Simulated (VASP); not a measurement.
# Ba (Im-3m) in VASP: single point with LDA

Aim: the single point of Ba with LDA.

All numbers are computed with VASP 6.6.1; they aren't measurements. Logs are shortened: lines on timing, memory, paths and dates and some standing lists are left out, and cuts for length are marked.

## (1) The cell of the first run

Symmetry: Im-3m, No. 229, cubic system. The conventional cell has a = 4.833 Å, b = 4.833 Å, c = 4.833 Å, α = 90.00°, β = 90.00°, γ = 90.00°. Within 5.5 Å of Ba (site symmetry m-3m) lie 14 Ba at 4.19 to 4.83 Å.

## (2) Single point, LDA (56.43 Å³/atom)

INCAR

```
ALGO     = Normal         # electronic algorithm
EDIFF    = 1E-6           # SCF threshold, eV
ENCUT    = 500            # plane-wave cutoff, eV
GGA      = CA             # functional
GGA_COMPAT= F            
ISIF     = 2              # what is computed and relaxed
ISMEAR   = 0              # smearing method
LASPH    = T              # aspherical terms in the spheres
LCHARG   = F              # write CHGCAR
LREAL    = F              # projectors in reciprocal space
LWAVE    = F              # write WAVECAR
NBANDS   = 11             # bands
NELM     = 120            # most SCF steps
PREC     = Accurate       # precision mode
SIGMA    = 0.05           # smearing width, eV
```

KPOINTS

```
k-points
0
Gamma
  12 12 12
```

POSCAR

```
Ba
1.0
   -2.4163656723      2.4163656723      2.4163656723
    2.4163656723     -2.4163656723      2.4163656723
    2.4163656723      2.4163656723     -2.4163656723
Ba
1
Direct
    0.0000000000      0.0000000000      0.0000000000
```

Potentials or basis: VASP PAW LDA potentials, release 64 (Ba_sv).

Launch:

```console
$ cat potpaw_LDA.64/Ba_sv/POTCAR > POTCAR
$ mpirun -np 1 vasp_std > vasp.out
```

OUTCAR:

```text
EDIFF = 1E-6
   ENCUT = 500
   GGA = CA
   ISIF = 2
   ISMEAR = 0
   LASPH = T
   LREAL = F
   NELM = 120
   PREC = Accurate

 ion  position               nearest neighbor table
   1  0.000  0.000  0.000-

  LATTYP: Found a body centered cubic cell.
 ALAT       =     4.8327313446

  Lattice vectors:

 A1 = (  -2.4163656723,   2.4163656723,   2.4163656723)
 A2 = (   2.4163656723,  -2.4163656723,   2.4163656723)
 A3 = (   2.4163656723,   2.4163656723,  -2.4163656723)

Analysis of symmetry for initial positions (statically):
=====================================================================
 Subroutine PRICEL returns:
 Original cell was already a primitive cell.

 Routine SETGRP: Setting up the symmetry group for a
 body centered cubic supercell.

 Subroutine GETGRP returns: Found 48 space group operations
 (whereof 48 operations were pure point group operations)
 out of a pool of 48 trial point group operations.

The static configuration has the point symmetry O_h .

Analysis of symmetry for dynamics (positions and initial velocities):
=====================================================================
 Subroutine PRICEL returns:
 Original cell was already a primitive cell.

 Routine SETGRP: Setting up the symmetry group for a
 body centered cubic supercell.

 Subroutine GETGRP returns: Found 48 space group operations
 (whereof 48 operations were pure point group operations)
 out of a pool of 48 trial point group operations.

The dynamic configuration has the point symmetry O_h .

 Subroutine INISYM returns: Found 48 space group operations
 (whereof 48 operations are pure point group operations),
 and found     1 'primitive' translations

----------------------------------------------------------------------------------------

                                     Primitive cell

  volume of cell :      56.4349

  direct lattice vectors                    reciprocal lattice vectors
    -2.416365672  2.416365672  2.416365672     0.000000000  0.206922324  0.206922324
     2.416365672 -2.416365672  2.416365672     0.206922324  0.000000000  0.206922324
     2.416365672  2.416365672 -2.416365672     0.206922324  0.206922324  0.000000000

  length of vectors
     4.185268114  4.185268114  4.185268114     0.292632357  0.292632357  0.292632357

  position of ions in fractional coordinates (direct lattice)
     0.000000000  0.000000000  0.000000000

  ion indices of the primitive-cell ions
   primitive index   ion index
                 1           1

[... 78 lines left out ...]
   ISYM   =      2    0-nonsym 1-usesym 2-fastsym
   POTIM  = 0.5000    time-step for ionic-motion
   TEBEG  =    0.0;   TEEND  =   0.0 temperature during run
   PSTRESS=    0.0 pullay stress
   NELECT =      10.0000    total number of electrons
   NUPDOWN=      -1.0000    fix difference up-down
   EMIN   =  10.00;   EMAX   =-10.00  energy-range for DOS
   EFERMI =   0.00;   METHOD = LEGACY
   ISMEAR =     0;   SIGMA  =   0.05  broadening in eV -4-tet -1-fermi 0-gaus
   EFERMI_NEDOS =   21; number of points for ismear=-14 and -15
   IALGO  =     38    algorithm
   IMIX   =      4    mixing-type and parameters
     AMIX     =   0.40;   BMIX     =  1.00
     AMIX_MAG =   1.60;   BMIX_MAG =  1.00
  volume/ion in A,a.u.               =      56.43       380.84
  Fermi-wavevector in a.u.,A,eV,Ry     =   0.919515  1.737631 11.503834  0.845508
  Thomas-Fermi vector in A             =   2.044718
   LORBIT       =      0    0 simple, 1 ext, 2 COOP (PROOUT), +10 PAW based schemes
   GGA     = CA    functional components
   LHFCALC =     F    Hartree Fock is set to
   AEXX    =    0.0000 exact exchange contribution
   IVDW    =     0    specifies the selected vdW correction
   LEPSILON=     F    determine dielectric tensor
   LRPA    =     F    only Hartree local field effects (RPA)
 non-spin polarized calculation
 Gauss-broadening in eV      SIGMA  =   0.05
  energy-cutoff  :      500.00
  volume of cell :       56.43
 maximum number of plane-waves:      1464
   NGX = 15   NGY = 15   NGZ = 15

 number of electron      10.0000001 magnetization

 Free energy of the ion-electron system (eV)
  ---------------------------------------------------
  ext. energy  EPLUGINS =         0.00000000
  ---------------------------------------------------
  free energy    TOTEN  =        -2.24762601 eV

  energy without entropy =       -2.24551192  energy(sigma->0) =       -2.24656896

 E-fermi :   1.8047     XC(G=0):  -7.9820

 val. band max:        1.8024523853   @ k =  -0.3333   0.5000   0.1667
 cond. band min:       1.8259938754   @ k =  -0.4167  -0.4167   0.1667
 fundamental gap:      0.0235414900
 Fermi energy:         1.8047269971

 k-point     1 :       0.0000    0.0000    0.0000
  band No.  band energies     occupation
      1     -26.8426      2.00000
      2     -11.7254      2.00000
      3     -11.7254      2.00000
      4     -11.7254      2.00000
      5      -0.9931      2.00000
      6       3.6800      0.00000
      7       3.6800      0.00000
      8       3.6800      0.00000
      9       5.2960      0.00000
     10       5.2960      0.00000
     11       9.1019      0.00000
[... 309 lines left out ...]
 k-point    24 :       0.4167    0.0833    0.0833
  band No.  band energies     occupation
      1     -26.7701      2.00000
      2     -12.3456      2.00000
      3     -11.9680      2.00000
      4     -11.7764      2.00000
      5       1.1317      2.00000
      6       2.3542      0.00000
      7       3.2617      0.00000
      8       5.4223      0.00000
      9       5.9545      0.00000
     10       7.9181      0.00000
     11       8.1399      0.00000

 [... further k-points ...]

------------------------ aborting loop because EDIFF is reached ----------------------------------------

  FORCE on cell =-STRESS in cart. coord.  units (eV):
  Direction    XX          YY          ZZ          XY          YZ          ZX
  --------------------------------------------------------------------------------------
  -------------------------------------------------------------------------------------
  Total       -0.1502997     -0.1502997     -0.1502997     -0.0000000      0.0000000      0.0000000
  in kB       -4.2669815     -4.2669815     -4.2669815     -0.0000000      0.0000000      0.0000000
  external PRESSURE =      -4.2669815 kB  Pullay stress =       0.0000000 kB

 VOLUME and BASIS-vectors are now :
 -----------------------------------------------------------------------------
  energy-cutoff  :      500.00
  volume of cell :       56.43
      direct lattice vectors                 reciprocal lattice vectors
    -2.416365672  2.416365672  2.416365672     0.000000000  0.206922324  0.206922324
     2.416365672 -2.416365672  2.416365672     0.206922324  0.000000000  0.206922324
     2.416365672  2.416365672 -2.416365672     0.206922324  0.206922324  0.000000000

 POSITION                                       TOTAL-FORCE (eV/Angst)
 -----------------------------------------------------------------------------------
      0.00000      0.00000      0.00000        -0.000000     -0.000000     -0.000000
 -----------------------------------------------------------------------------------
    total drift:                               -0.000000      0.000000      0.000000

  FREE ENERGIE OF THE ION-ELECTRON SYSTEM (eV)
  ---------------------------------------------------
  free  energy   TOTEN  =        -2.2476260089 eV

  energy  without entropy=       -2.2455119175  energy(sigma->0) =       -2.24656896
```

stdout:

```text
POSCAR found type information on POSCAR Ba
 POSCAR found :  1 types and       1 ions
 scaLAPACK will be used
 LDA part: xc-table for (Slater(with rela. corr.)+CA(PZ))
 , standard interpolation
 POSCAR, INCAR and KPOINTS ok, starting setup
 FFT: planning ... GRIDC
 FFT: planning ... GRID_SOFT
 FFT: planning ... GRID
 WAVECAR not read
 entering main loop
```

It took 45 s on 1 thread of Intel Xeon 8481C, shared host; peak memory 0.17 GiB.

Results:

* Free energy: -2.2476 eV
* Pressure: -0.4 GPa
* Band gap on the k mesh: zero (bands 5 and 6 overlap by 1.33 eV)

Caveat: spin-orbit coupling is left out, which moves the levels of the heavy elements.

The gap in the log of VASP goes by the Fermi energy; the results here count the filled bands.